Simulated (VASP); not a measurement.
# Ta4Al (Im-3m) in VASP: single point with PBE

Aim: the single point of Ta4Al with PBE.

All numbers are computed with VASP 6.6.1; they aren't measurements. Logs are shortened: lines on timing, memory, paths and dates and some standing lists are left out, and cuts for length are marked.

**1. The cell of the first run**

Symmetry: Im-3m, No. 229, cubic system. Conventional cell: a = 5.932 Å, b = 5.932 Å, c = 5.932 Å, α = 90.00°, β = 90.00°, γ = 90.00°. Ta (site symmetry -3m) has 2 Al at 2.57 Å and 6 Ta at 2.97 Å within 3.4 Å. Al (site symmetry m-3m) has 8 Ta at 2.57 Å within 3.4 Å.

The cell was generated, and may not be a known phase.

**2. Single point, PBE**

File INCAR:

```
SYSTEM = Ta4Al
PREC = Accurate
ENCUT = 500
EDIFF = 1E-6
ISMEAR = 0
SIGMA = 0.1
LREAL = .False.
LASPH = .True.
NELM = 120
ALGO = Normal
ISIF = 2
LWAVE = .False.
LCHARG = .True.
GGA = PE
LELF = .True.
LVHAR = .True.
NBANDS = 32
GGA_COMPAT = .False.
```

File KPOINTS:

```
regular mesh
0
Gamma
  4 4 4
  0 0 0
```

File POSCAR:

```
Ta4Al
1.0
   -2.9659522373      2.9659522373      2.9659522373
    2.9659522373     -2.9659522373      2.9659522373
    2.9659522373      2.9659522373     -2.9659522373
Ta Al
4 1
Direct
    0.0000000000      0.0000000000      0.5000000000
    0.5000000000      0.0000000000      0.0000000000
    0.5000000000      0.5000000000      0.5000000000
    0.0000000000      0.5000000000      0.0000000000
    0.0000000000      0.0000000000      0.0000000000
```

Potentials or basis: VASP PAW PBE potentials, release 64 (Ta_pv, Al).

Started as:

```sh
cat potpaw_PBE.64/Ta_pv/POTCAR potpaw_PBE.64/Al/POTCAR > POTCAR
mpirun -np 1 vasp_std > vasp.out
```

OUTCAR:

```text
SYSTEM = Ta4Al
   PREC = Accurate
   ENCUT = 500
   EDIFF = 1E-6
   ISMEAR = 0
   LREAL = .False.
   LASPH = .True.
   NELM = 120
   ISIF = 2
   GGA = PE

 ion  position               nearest neighbor table
   1  0.000  0.000  0.500-   5 2.57   5 2.57   4 2.97   2 2.97   3 2.97   4 2.97   2 2.97   3 2.97

   2  0.500  0.000  0.000-   5 2.57   5 2.57   4 2.97   1 2.97   3 2.97   3 2.97   1 2.97   4 2.97

   3  0.500  0.500  0.500-   5 2.57   5 2.57   4 2.97   1 2.97   2 2.97   4 2.97   1 2.97   2 2.97

   4  0.000  0.500  0.000-   5 2.57   5 2.57   3 2.97   1 2.97   2 2.97   1 2.97   3 2.97   2 2.97

   5  0.000  0.000  0.000-   1 2.57   2 2.57   3 2.57   4 2.57   1 2.57   4 2.57   2 2.57   3 2.57

  LATTYP: Found a body centered cubic cell.
 ALAT       =     5.9319044746

  Lattice vectors:

 A1 = (  -2.9659522373,   2.9659522373,   2.9659522373)
 A2 = (   2.9659522373,  -2.9659522373,   2.9659522373)
 A3 = (   2.9659522373,   2.9659522373,  -2.9659522373)

Analysis of symmetry for initial positions (statically):
=====================================================================
 Subroutine PRICEL returns:
 Original cell was already a primitive cell.

 Routine SETGRP: Setting up the symmetry group for a
 body centered cubic supercell.

 Subroutine GETGRP returns: Found 48 space group operations
 (whereof 48 operations were pure point group operations)
 out of a pool of 48 trial point group operations.

The static configuration has the point symmetry O_h .

Analysis of symmetry for dynamics (positions and initial velocities):
=====================================================================
 Subroutine PRICEL returns:
 Original cell was already a primitive cell.

 Routine SETGRP: Setting up the symmetry group for a
 body centered cubic supercell.

 Subroutine GETGRP returns: Found 48 space group operations
 (whereof 48 operations were pure point group operations)
 out of a pool of 48 trial point group operations.

The dynamic configuration has the point symmetry O_h .

 Subroutine INISYM returns: Found 48 space group operations
 (whereof 48 operations are pure point group operations),
 and found     1 'primitive' translations

----------------------------------------------------------------------------------------

                                     Primitive cell

  volume of cell :     104.3644

  direct lattice vectors                    reciprocal lattice vectors
    -2.965952237  2.965952237  2.965952237     0.000000000  0.168579923  0.168579923
     2.965952237 -2.965952237  2.965952237     0.168579923  0.000000000  0.168579923
     2.965952237  2.965952237 -2.965952237     0.168579923  0.168579923  0.000000000

  length of vectors
     5.137179968  5.137179968  5.137179968     0.238408014  0.238408014  0.238408014

  position of ions in fractional coordinates (direct lattice)
     0.000000000  0.000000000  0.500000000
     0.500000000  0.000000000  0.000000000
     0.500000000  0.500000000  0.500000000
     0.000000000  0.500000000  0.000000000
     0.000000000  0.000000000  0.000000000

  ion indices of the primitive-cell ions
   primitive index   ion index
                 1           1
                 2           2
                 3           3
                 4           4
                 5           5

----------------------------------------------------------------------------------------

 KPOINTS: regular mesh

Automatic generation of k-mesh.
 Grid dimensions read from file:
 generate k-points for:    4    4    4

 Generating k-lattice:

  Cartesian coordinates                     Fractional coordinates (reciprocal lattice)
     0.000000000  0.042144981  0.042144981     0.250000000  0.000000000  0.000000000
     0.042144981  0.000000000  0.042144981     0.000000000  0.250000000  0.000000000
     0.042144981  0.042144981  0.000000000     0.000000000  0.000000000  0.250000000

  Length of vectors
     0.059602003  0.059602003  0.059602003

  Shift w.r.t. Gamma in fractional coordinates (k-lattice)
     0.000000000  0.000000000  0.000000000

 Subroutine IBZKPT returns following result:
 ===========================================

 Found      8 irreducible k-points:

 Following reciprocal coordinates:
            Coordinates               Weight
  0.000000  0.000000  0.000000      1.000000
  0.250000  0.000000  0.000000     12.000000
  0.500000  0.000000  0.000000      6.000000
  0.250000  0.250000  0.000000     24.000000
  0.250000  0.250000  0.250000      2.000000
 -0.250000  0.250000  0.250000      6.000000
  0.500000  0.500000  0.250000     12.000000
  0.500000  0.500000  0.500000      1.000000
   k-points           NKPTS =      8   k-points in BZ     NKDIM =      8   number of bands    NBANDS=     32
   number of dos      NEDOS =    301   number of ions     NIONS =      5
   total plane-waves  NPLWV =  64000
   dimension x,y,z NGX =    40 NGY =   40 NGZ =   40
   dimension x,y,z NGXF=    80 NGYF=   80 NGZF=   80
   ions per type =               4   1
   NGX,Y,Z   is equivalent  to a cutoff of  12.94, 12.94, 12.94 a.u.
   NGXF,Y,Z  is equivalent  to a cutoff of  25.89, 25.89, 25.89 a.u.
 SYSTEM =  Ta4Al
   PREC   = accura    normal or accurate (medium, high low for compatibility)
   ISTART =      0    job   : 0-new  1-cont  2-samecut
   ICHARG =      2    charge: 1-file 2-atom 10-const
   ISPIN  =      1    spin polarized calculation?
   LNONCOLLINEAR =      F non collinear calculations
   LSORBIT =      F    spin-orbit coupling
   LASPH  =      T    aspherical Exc in radial PAW
   ENCUT  =  500.0 eV  36.75 Ry    6.06 a.u.   9.37  9.37  9.37*2*pi/ulx,y,z
   NELM   =    120;   NELMIN=  2; NELMDL= -5     # of ELM steps
   EDIFF  = 0.1E-05   stopping-criterion for ELM
   LREAL  =      F    real-space projection
   EDIFFG = 0.1E-04   stopping-criterion for IOM
   NSW    =      0    number of steps for IOM
   IBRION =     -1    ionic relax: 0-MD 1-quasi-New 2-CG
   NFREE  =      0    steps in history (QN), initial steepest desc. (CG)
   ISIF   =      2    stress and relaxation
   ISYM   =      2    0-nonsym 1-usesym 2-fastsym
   POTIM  = 0.5000    time-step for ionic-motion
   TEBEG  =    0.0;   TEEND  =   0.0 temperature during run
   PSTRESS=    0.0 pullay stress
   NELECT =      47.0000    total number of electrons
   NUPDOWN=      -1.0000    fix difference up-down
   EMIN   =  10.00;   EMAX   =-10.00  energy-range for DOS
   EFERMI =   0.00;   METHOD = LEGACY
   ISMEAR =     0;   SIGMA  =   0.10  broadening in eV -4-tet -1-fermi 0-gaus
   EFERMI_NEDOS =   21; number of points for ismear=-14 and -15
   IALGO  =     38    algorithm
   IMIX   =      4    mixing-type and parameters
     AMIX     =   0.40;   BMIX     =  1.00
     AMIX_MAG =   1.60;   BMIX_MAG =  1.00
  volume/ion in A,a.u.               =      20.87       140.86
  Fermi-wavevector in a.u.,A,eV,Ry     =   1.254845  2.371313 21.424211  1.574635
  Thomas-Fermi vector in A             =   2.388630
   LORBIT       =      0    0 simple, 1 ext, 2 COOP (PROOUT), +10 PAW based schemes
   GGA     = PE    functional components
   LHFCALC =     F    Hartree Fock is set to
   AEXX    =    0.0000 exact exchange contribution
   IVDW    =     0    specifies the selected vdW correction
   LEPSILON=     F    determine dielectric tensor
   LRPA    =     F    only Hartree local field effects (RPA)
 non-spin polarized calculation
 Gauss-broadening in eV      SIGMA  =   0.10
  energy-cutoff  :      500.00
  volume of cell :      104.36
 maximum number of plane-waves:      2700
 NGX is ok and might be reduce to    40

 number of electron      47.0000003 magnetization

 Free energy of the ion-electron system (eV)
  ---------------------------------------------------
  ext. energy  EPLUGINS =         0.00000000
  ---------------------------------------------------
  free energy    TOTEN  =       -45.56534681 eV

  energy without entropy =      -45.53597167  energy(sigma->0) =      -45.55065924

 E-fermi :   4.6621     XC(G=0): -11.2469

 val. band max:        4.6344250151   @ k =   0.2500   0.0000   0.0000
 cond. band min:       4.6696120945   @ k =   0.2500   0.2500   0.2500
 fundamental gap:      0.0351870793
 Fermi energy:         4.6620673835

 k-point     1 :       0.0000    0.0000    0.0000
  band No.  band energies     occupation
      1     -30.0776      2.00000
      2     -30.0776      2.00000
      3     -30.0776      2.00000
      4     -30.0026      2.00000
      5     -30.0026      2.00000
      6     -30.0026      2.00000
[... 24 lines left out ...]
     31       8.3069      0.00000
     32       8.3069      0.00000

 k-point     2 :       0.2500    0.0000    0.0000
  band No.  band energies     occupation
      1     -30.0597      2.00000
      2     -30.0569      2.00000
      3     -29.9876      2.00000
      4     -29.9592      2.00000
      5     -29.9533      2.00000
      6     -29.9168      2.00000
[... 24 lines left out ...]
     31       7.4982      0.00000
     32       7.6709      0.00000

 k-point     3 :       0.5000    0.0000    0.0000
  band No.  band energies     occupation
      1     -30.0527      2.00000
      2     -30.0493      2.00000
      3     -29.8276      2.00000
      4     -29.8111      2.00000
      5     -29.7762      2.00000
      6     -29.7731      2.00000
[... 24 lines left out ...]
     31       7.0337      0.00000
     32       7.5293      0.00000

 k-point     4 :       0.2500    0.2500    0.0000
  band No.  band energies     occupation
      1     -30.0327      2.00000
      2     -29.9504      2.00000
      3     -29.9498      2.00000
      4     -29.9428      2.00000
      5     -29.8013      2.00000
      6     -29.7644      2.00000
[... 24 lines left out ...]
     31       7.0008      0.00000
     32       7.2502      0.00000

 k-point     5 :       0.2500    0.2500    0.2500
  band No.  band energies     occupation
      1     -29.8452      2.00000
      2     -29.8223      2.00000
      3     -29.8223      2.00000
      4     -29.8223      2.00000
      5     -29.7472      2.00000
      6     -29.7472      2.00000
[... 24 lines left out ...]
     31       6.2912      0.00000
     32       6.3226      0.00000

 k-point     6 :      -0.2500    0.2500    0.2500
  band No.  band energies     occupation
      1     -30.1234      2.00000
      2     -30.0377      2.00000
      3     -30.0110      2.00000
      4     -30.0110      2.00000
      5     -29.8212      2.00000
      6     -29.7642      2.00000
[... 24 lines left out ...]
     31       7.3140      0.00000
     32       7.4756      0.00000

 k-point     7 :       0.5000    0.5000    0.2500
  band No.  band energies     occupation
      1     -30.1331      2.00000
      2     -30.0184      2.00000
      3     -29.9952      2.00000
      4     -29.9832      2.00000
      5     -29.9114      2.00000
      6     -29.9056      2.00000
[... 24 lines left out ...]
     31       7.2807      0.00000
     32       7.9507      0.00000

 k-point     8 :       0.5000    0.5000    0.5000
  band No.  band energies     occupation
      1     -30.1959      2.00000
      2     -30.0724      2.00000
      3     -30.0724      2.00000
      4     -29.9740      2.00000
      5     -29.9740      2.00000
      6     -29.9740      2.00000
[... 24 lines left out ...]
     31       8.7296      0.00000
     32       9.3577      0.00000

------------------------ aborting loop because EDIFF is reached ----------------------------------------

  FORCE on cell =-STRESS in cart. coord.  units (eV):
  Direction    XX          YY          ZZ          XY          YZ          ZX
  --------------------------------------------------------------------------------------
  -------------------------------------------------------------------------------------
  Total        0.1225284      0.1225284      0.1225284     -0.0000000      0.0000000      0.0000000
  in kB        1.8810267      1.8810267      1.8810267     -0.0000000      0.0000000      0.0000000
  external PRESSURE =       1.8810267 kB  Pullay stress =       0.0000000 kB

 VOLUME and BASIS-vectors are now :
 -----------------------------------------------------------------------------
  energy-cutoff  :      500.00
  volume of cell :      104.36
      direct lattice vectors                 reciprocal lattice vectors
    -2.965952237  2.965952237  2.965952237     0.000000000  0.168579923  0.168579923
     2.965952237 -2.965952237  2.965952237     0.168579923  0.000000000  0.168579923
     2.965952237  2.965952237 -2.965952237     0.168579923  0.168579923  0.000000000

 POSITION                                       TOTAL-FORCE (eV/Angst)
 -----------------------------------------------------------------------------------
      1.48298      1.48298     -1.48298        -0.000000     -0.000000      0.000000
     -1.48298      1.48298      1.48298        -0.000000      0.000000     -0.000000
      1.48298      1.48298      1.48298         0.000000      0.000000      0.000000
      1.48298     -1.48298      1.48298        -0.000000     -0.000000     -0.000000
      0.00000      0.00000      0.00000        -0.000000      0.000000     -0.000000
 -----------------------------------------------------------------------------------
    total drift:                                0.000000     -0.000000      0.000000

  FREE ENERGIE OF THE ION-ELECTRON SYSTEM (eV)
  ---------------------------------------------------
  free  energy   TOTEN  =       -45.5653468109 eV

  energy  without entropy=      -45.5359716716  energy(sigma->0) =      -45.55065924
```

Wall time 40 s (1 thread of Intel Xeon 8481C, shared host); peak memory 0.24 GiB.

Results:

| Quantity | Value |
| --- | --- |
| Free energy | -45.5653 eV |
| Pressure | 0.2 GPa |
| Band gap on the k mesh | zero (an odd number of electrons rules out a gap without spin polarisation) |

Caveat: the k points lie up to 0.37 Å⁻¹ apart, too coarse for converged energies and pressures of a metal; spin-orbit coupling is left out, which moves the levels of the heavy elements.

The gap in the log of VASP goes by the Fermi energy; the results here count the filled bands.